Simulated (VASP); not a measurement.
# Mo (Im-3m) in VASP: notebook

Mo is run at these levels: PBE; tasks: relaxation of cell and atoms, single point.

All numbers are computed with VASP 6.6.1; they aren't measurements. Logs are shortened: lines on timing, memory, paths and dates and some standing lists are left out, and cuts for length are marked.

**1. The cell of the first run**

Symmetry: Im-3m, No. 229, cubic system. Conventional cell: a = 3.173 Å, b = 3.173 Å, c = 3.173 Å, α = 90.00°, β = 90.00°, γ = 90.00°. Within 3.6 Å of Mo (site symmetry m-3m) lie 14 Mo at 2.75 to 3.17 Å.

**2. Relaxation of cell and atoms, PBE**

INCAR reads:

```
SYSTEM = Mo
  PREC = Accurate
  ENCUT = 500
  EDIFF = 1E-7
  ISMEAR = 0
  SIGMA = 0.1
  LREAL = .False.
  LASPH = .True.
  NELM = 120
  ALGO = Normal
  ISIF = 3
  LWAVE = .False.
  LCHARG = .False.
  GGA = PE
  IBRION = 2
  NSW = 50
  EDIFFG = -0.003
  GGA_COMPAT = .False.
  NELMIN = 4
```

KPOINTS reads:

```
Automatic mesh
0
Gamma
  18 18 18
  0 0 0
```

POSCAR reads:

```
Mo
1.0
   -1.5865415593      1.5865415593      1.5865415593
    1.5865415593     -1.5865415593      1.5865415593
    1.5865415593      1.5865415593     -1.5865415593
Mo
1
Direct
    0.0000000000      0.0000000000      0.0000000000
```

Potentials or basis: VASP PAW PBE potentials, release 64 (Mo_sv).

Command:

```console
$ cat potpaw_PBE.64/Mo_sv/POTCAR > POTCAR
$ mpirun -np 1 vasp_std > vasp.out
```

OUTCAR:

```text
SYSTEM = Mo
   PREC = Accurate
   ENCUT = 500
   EDIFF = 1E-7
   ISMEAR = 0
   LREAL = .False.
   LASPH = .True.
   NELM = 120
   ISIF = 3
   GGA = PE
   IBRION = 2
   NSW = 50
   EDIFFG = -0.003
   NELMIN = 4

 ion  position               nearest neighbor table
   1  0.000  0.000  0.000-

  LATTYP: Found a body centered cubic cell.
 ALAT       =     3.1730831186

  Lattice vectors:

 A1 = (  -1.5865415593,   1.5865415593,   1.5865415593)
 A2 = (   1.5865415593,  -1.5865415593,   1.5865415593)
 A3 = (   1.5865415593,   1.5865415593,  -1.5865415593)

Analysis of symmetry for initial positions (statically):
=====================================================================
 Subroutine PRICEL returns:
 Original cell was already a primitive cell.

 Routine SETGRP: Setting up the symmetry group for a
 body centered cubic supercell.

 Subroutine GETGRP returns: Found 48 space group operations
 (whereof 48 operations were pure point group operations)
 out of a pool of 48 trial point group operations.

The static configuration has the point symmetry O_h .

Analysis of symmetry for dynamics (positions and initial velocities):
=====================================================================
 Subroutine PRICEL returns:
 Original cell was already a primitive cell.

 Routine SETGRP: Setting up the symmetry group for a
 body centered cubic supercell.

 Subroutine GETGRP returns: Found 48 space group operations
 (whereof 48 operations were pure point group operations)
 out of a pool of 48 trial point group operations.

The dynamic configuration has the point symmetry O_h .

 Subroutine INISYM returns: Found 48 space group operations
 (whereof 48 operations are pure point group operations),
 and found     1 'primitive' translations

----------------------------------------------------------------------------------------

                                     Primitive cell

  volume of cell :      15.9740

  direct lattice vectors                    reciprocal lattice vectors
    -1.586541559  1.586541559  1.586541559     0.000000000  0.315150900  0.315150900
     1.586541559 -1.586541559  1.586541559     0.315150900  0.000000000  0.315150900
     1.586541559  1.586541559 -1.586541559     0.315150900  0.315150900  0.000000000

  length of vectors
     2.747970589  2.747970589  2.747970589     0.445690677  0.445690677  0.445690677

  position of ions in fractional coordinates (direct lattice)
     0.000000000  0.000000000  0.000000000

  ion indices of the primitive-cell ions
   primitive index   ion index
                 1           1

----------------------------------------------------------------------------------------

 KPOINTS: Automatic mesh

Automatic generation of k-mesh.
 Grid dimensions read from file:
 generate k-points for:   18   18   18

 Generating k-lattice:

  Cartesian coordinates                     Fractional coordinates (reciprocal lattice)
     0.000000000  0.017508383  0.017508383     0.055555556  0.000000000  0.000000000
     0.017508383  0.000000000  0.017508383     0.000000000  0.055555556  0.000000000
     0.017508383  0.017508383  0.000000000     0.000000000  0.000000000  0.055555556

  Length of vectors
     0.024760593  0.024760593  0.024760593

  Shift w.r.t. Gamma in fractional coordinates (k-lattice)
     0.000000000  0.000000000  0.000000000

 Subroutine IBZKPT returns following result:
 ===========================================

 Found    195 irreducible k-points:

 Following reciprocal coordinates:
            Coordinates               Weight
  0.000000  0.000000  0.000000      1.000000
  0.055556  0.000000  0.000000     12.000000
  0.111111  0.000000  0.000000     12.000000
  0.166667  0.000000  0.000000     12.000000
  0.222222  0.000000  0.000000     12.000000
  0.277778  0.000000  0.000000     12.000000
[... 16 lines left out ...]
  0.333333  0.111111  0.000000     48.000000
  0.388889  0.111111  0.000000     48.000000
 [... further k-points ...]
   k-points           NKPTS =    195   k-points in BZ     NKDIM =    195   number of bands    NBANDS=     11
   number of dos      NEDOS =    301   number of ions     NIONS =      1
   total plane-waves  NPLWV =   8000
   dimension x,y,z NGX =    20 NGY =   20 NGZ =   20
   dimension x,y,z NGXF=    40 NGYF=   40 NGZF=   40
   ions per type =               1
   NGX,Y,Z   is equivalent  to a cutoff of  12.10, 12.10, 12.10 a.u.
   NGXF,Y,Z  is equivalent  to a cutoff of  24.20, 24.20, 24.20 a.u.
 SYSTEM =  Mo
   PREC   = accura    normal or accurate (medium, high low for compatibility)
   ISTART =      0    job   : 0-new  1-cont  2-samecut
   ICHARG =      2    charge: 1-file 2-atom 10-const
   ISPIN  =      1    spin polarized calculation?
   LNONCOLLINEAR =      F non collinear calculations
   LSORBIT =      F    spin-orbit coupling
   LASPH  =      T    aspherical Exc in radial PAW
   ENCUT  =  500.0 eV  36.75 Ry    6.06 a.u.   5.01  5.01  5.01*2*pi/ulx,y,z
   NELM   =    120;   NELMIN=  4; NELMDL= -5     # of ELM steps
   EDIFF  = 0.1E-06   stopping-criterion for ELM
   LREAL  =      F    real-space projection
   EDIFFG = -.3E-02   stopping-criterion for IOM
   NSW    =     50    number of steps for IOM
   IBRION =      2    ionic relax: 0-MD 1-quasi-New 2-CG
   NFREE  =      1    steps in history (QN), initial steepest desc. (CG)
   ISIF   =      3    stress and relaxation
   ISYM   =      2    0-nonsym 1-usesym 2-fastsym
   POTIM  = 0.5000    time-step for ionic-motion
   TEBEG  =    0.0;   TEEND  =   0.0 temperature during run
   PSTRESS=    0.0 pullay stress
   NELECT =      14.0000    total number of electrons
   NUPDOWN=      -1.0000    fix difference up-down
   EMIN   =  10.00;   EMAX   =-10.00  energy-range for DOS
   EFERMI =   0.00;   METHOD = LEGACY
   ISMEAR =     0;   SIGMA  =   0.10  broadening in eV -4-tet -1-fermi 0-gaus
   EFERMI_NEDOS =   21; number of points for ismear=-14 and -15
   IALGO  =     38    algorithm
   IMIX   =      4    mixing-type and parameters
     AMIX     =   0.40;   BMIX     =  1.00
     AMIX_MAG =   1.60;   BMIX_MAG =  1.00
  volume/ion in A,a.u.               =      15.97       107.80
  Fermi-wavevector in a.u.,A,eV,Ry     =   1.566677  2.960590 33.395173  2.454476
  Thomas-Fermi vector in A             =   2.668969
   LORBIT       =      0    0 simple, 1 ext, 2 COOP (PROOUT), +10 PAW based schemes
   GGA     = PE    functional components
   LHFCALC =     F    Hartree Fock is set to
   AEXX    =    0.0000 exact exchange contribution
   IVDW    =     0    specifies the selected vdW correction
   LEPSILON=     F    determine dielectric tensor
   LRPA    =     F    only Hartree local field effects (RPA)
 conjugate gradient relaxation of ions
 non-spin polarized calculation
 Gauss-broadening in eV      SIGMA  =   0.10
  energy-cutoff  :      500.00
  volume of cell :       15.97
 maximum number of plane-waves:       420
   NGX =  9   NGY =  9   NGZ =  9

--------------------------------------- Ionic step        1  -------------------------------------------

 number of electron      14.0000005 magnetization

 Free energy of the ion-electron system (eV)
  ---------------------------------------------------
  ext. energy  EPLUGINS =         0.00000000
  ---------------------------------------------------
  free energy    TOTEN  =       -10.93379197 eV

  energy without entropy =      -10.93099210  energy(sigma->0) =      -10.93239204

------------------------ aborting loop because EDIFF is reached ----------------------------------------

  FORCE on cell =-STRESS in cart. coord.  units (eV):
  Direction    XX          YY          ZZ          XY          YZ          ZX
  --------------------------------------------------------------------------------------
  -------------------------------------------------------------------------------------
  Total       -0.2521017     -0.2521017     -0.2521017      0.0000000      0.0000000      0.0000000
  in kB      -25.2855316    -25.2855316    -25.2855316      0.0000000      0.0000000      0.0000000
  external PRESSURE =     -25.2855316 kB  Pullay stress =       0.0000000 kB
[... 55 lines left out ...]
  energy  without entropy=      -10.9233679722  energy(sigma->0) =      -10.92454496

--------------------------------------- Ionic step        3  -------------------------------------------

 number of electron      14.0000004 magnetization

 Free energy of the ion-electron system (eV)
  ---------------------------------------------------
  ext. energy  EPLUGINS =         0.00000000
  ---------------------------------------------------
  free energy    TOTEN  =       -10.93505877 eV

  energy without entropy =      -10.93238058  energy(sigma->0) =      -10.93371968

 E-fermi :  12.4219     XC(G=0): -13.3242

 val. band max:       12.4000051140   @ k =   0.3889   0.1111   0.0000
 cond. band min:      12.4262717241   @ k =  -0.3889   0.4444   0.2778
 fundamental gap:      0.0262666101
 Fermi energy:        12.4218920275

 k-point     1 :       0.0000    0.0000    0.0000
  band No.  band energies     occupation
      1     -48.8747      2.00000
      2     -22.1678      2.00000
      3     -22.1678      2.00000
      4     -22.1678      2.00000
      5       5.2082      2.00000
      6      11.0633      2.00000
      7      11.0633      2.00000
      8      11.0633      2.00000
      9      14.0456      0.00000
     10      14.0456      0.00000
     11      27.2188      0.00000
[... 309 lines left out ...]
 k-point    24 :       0.3889    0.1111    0.0000
  band No.  band energies     occupation
      1     -48.6224      2.00000
      2     -23.4328      2.00000
      3     -22.6359      2.00000
      4     -22.2370      2.00000
      5       7.5580      2.00000
      6       9.2128      2.00000
      7      12.4000      1.24308
      8      13.9452      0.00000
      9      15.0598      0.00000
     10      17.7086      0.00000
     11      23.9602      0.00000

 [... further k-points ...]

------------------------ aborting loop because EDIFF is reached ----------------------------------------

  FORCE on cell =-STRESS in cart. coord.  units (eV):
  Direction    XX          YY          ZZ          XY          YZ          ZX
  --------------------------------------------------------------------------------------
  -------------------------------------------------------------------------------------
  Total       -0.0017441     -0.0017441     -0.0017441     -0.0000000      0.0000000     -0.0000000
  in kB       -0.1766683     -0.1766683     -0.1766683     -0.0000000      0.0000000     -0.0000000
  external PRESSURE =      -0.1766683 kB  Pullay stress =       0.0000000 kB
[... 16 lines left out ...]
  FREE ENERGIE OF THE ION-ELECTRON SYSTEM (eV)
  ---------------------------------------------------
  free  energy   TOTEN  =       -10.9350587727 eV

  energy  without entropy=      -10.9323805850  energy(sigma->0) =      -10.93371968

 reached required accuracy - stopping structural energy minimisation
```

Run time: 57 s. Hardware: 1 thread of Intel Xeon (Emerald Rapids), shared host; peak memory 0.15 GiB.

What came out:

* Free energy: -10.9351 eV
* Relaxed volume: 15.82 Å³/atom
* Relaxed cell: a = 2.739 Å, b = 2.739 Å, c = 2.739 Å, α = 109.47°, β = 109.47°, γ = 109.47°
* Space group after relaxing (to 0.1 Å): Im-3m (No. 229)
* Energy gained by relaxing: 1.3 meV/atom
* Ionic steps: 3
* Pressure after relaxing: 0.0 GPa
* Band gap on the k mesh: zero (bands 7 and 8 overlap by 5.26 eV)

The path:
```csv
step,energy change (eV),largest force (eV/Å),pressure (GPa),volume (Å³)
1,0.0000,0.0000,-2.53,15.97
2,0.0081,0.0000,7.36,15.40
3,-0.0013,0.0000,-0.02,15.82
```

Final structure:
```
Mo
1.0
    -1.58132    1.58132    1.58132
     1.58132   -1.58132    1.58132
     1.58132    1.58132   -1.58132
Mo
1
Direct
  0.00000 0.00000 0.00000
```

**3. Single point, PBE**

This run uses another cell than the first one, of 15.78 Å³/atom.

INCAR reads:

```
SYSTEM = Mo
PREC     = Accurate       ! precision mode
ENCUT    = 500            ! plane-wave cutoff, eV
EDIFF    = 1E-6           ! SCF threshold, eV
ISMEAR   = 0              ! smearing method
SIGMA    = 0.1            ! smearing width, eV
LREAL    = .False.        ! projectors in reciprocal space
LASPH    = .True.         ! aspherical terms in the spheres
NELM     = 120            ! most SCF steps
ALGO     = Normal         ! electronic algorithm
ISIF     = 2              ! what is computed and relaxed
LWAVE    = .False.        ! write WAVECAR
LCHARG   = .False.        ! write CHGCAR
GGA      = PE             ! functional
NBANDS   = 13             ! bands
GGA_COMPAT= .False.
```

KPOINTS is that of step 2.

POSCAR reads:

```
Mo
1.0
   -1.5801833667      1.5801833667      1.5801833667
    1.5801833667     -1.5801833667      1.5801833667
    1.5801833667      1.5801833667     -1.5801833667
Mo
1
Direct
    0.0000000000      0.0000000000      0.0000000000
```

Potentials or basis: VASP PAW PBE potentials, release 64 (Mo_sv).

Command:

```console
$ cat potpaw_PBE.64/Mo_sv/POTCAR > POTCAR
$ mpirun -np 1 vasp_std > vasp.out
```

Run time: 22 s. Hardware: 1 thread of Intel Xeon 8481C, shared host; peak memory 0.15 GiB.

The run converged. Its results:

| Property | Result |
| --- | --- |
| Free energy | -10.9349 eV |
| Pressure | 0.6 GPa |
| Band gap on the k mesh | zero (bands 7 and 8 overlap by 5.27 eV) |

Levels at points of the mesh, in eV from the Fermi level:
```csv
k point,band 3,band 4,band 5,band 6,band 7,band 8,band 9,band 10,band 11,band 12
"(0.00, 0.00, 0.00)",-34.59,-34.59,-7.22,-1.36,-1.36,-1.36,1.63,1.63,14.80,14.80
"(0.50, 0.00, 0.00)",-35.02,-34.60,-5.28,-3.37,1.57,1.65,2.27,4.66,11.48,11.92
"(0.50, 0.50, 0.50)",-35.52,-35.52,-5.38,-5.38,3.91,3.91,3.91,8.97,8.97,8.97
```

The gap in the log of VASP goes by the Fermi energy; the results here count the filled bands.